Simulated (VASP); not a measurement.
## Al: single point with LDA

Al:

```
Al
1.0
     4.03993    0.00000    0.00000
     0.00000    4.03993    0.00000
     0.00000    0.00000    4.03993
Al
4
Direct
  0.00000 0.00000 0.00000
  0.50000 0.50000 0.00000
  0.50000 0.00000 0.50000
  0.00000 0.50000 0.50000
```

* Program: VASP 6.6.1
* Task: single point
* Functional: LDA
* Potentials or basis: VASP PAW LDA potentials, release 64 (Al)
* Cutoff: 500 eV
* k mesh: 6 × 6 × 6
* Occupations: fermi-dirac, width 0.0816 eV
* Spin: no spin polarisation
* Dipole correction: no
* Further INCAR settings: ALGO = Normal; EDIFF = 1e-06; NBANDS = 14

- Pressure: -2.9 GPa
- Band gap on the k mesh: zero (bands 6 and 7 overlap by 5.64 eV)

Levels at points of the mesh, in eV from the Fermi level:
| k point | band 3 | band 4 | band 5 | band 6 | band 7 | band 8 | band 9 | band 10 |
| --- | --- | --- | --- | --- | --- | --- | --- | --- |
| (0.00, 0.00, 0.00) | -2.75 | -2.75 | -1.47 | -1.47 | -1.47 | 5.44 | 5.44 | 5.44 |
| (0.50, 0.00, 0.00) | -0.68 | -0.68 | -0.68 | -0.68 | 0.35 | 0.35 | 1.15 | 1.15 |
| (0.50, 0.50, 0.00) | -6.51 | -6.51 | 1.39 | 1.39 | 1.39 | 1.39 | 2.86 | 2.86 |
| (0.50, 0.50, 0.50) | -4.41 | -4.41 | -4.25 | -4.25 | -4.25 | -4.25 | 11.39 | 11.39 |

Run time: 14 s on 1 thread of AMD EPYC 7R43 64-Core Processor (Zen 3) (shared host), peak memory 0.1 GiB.
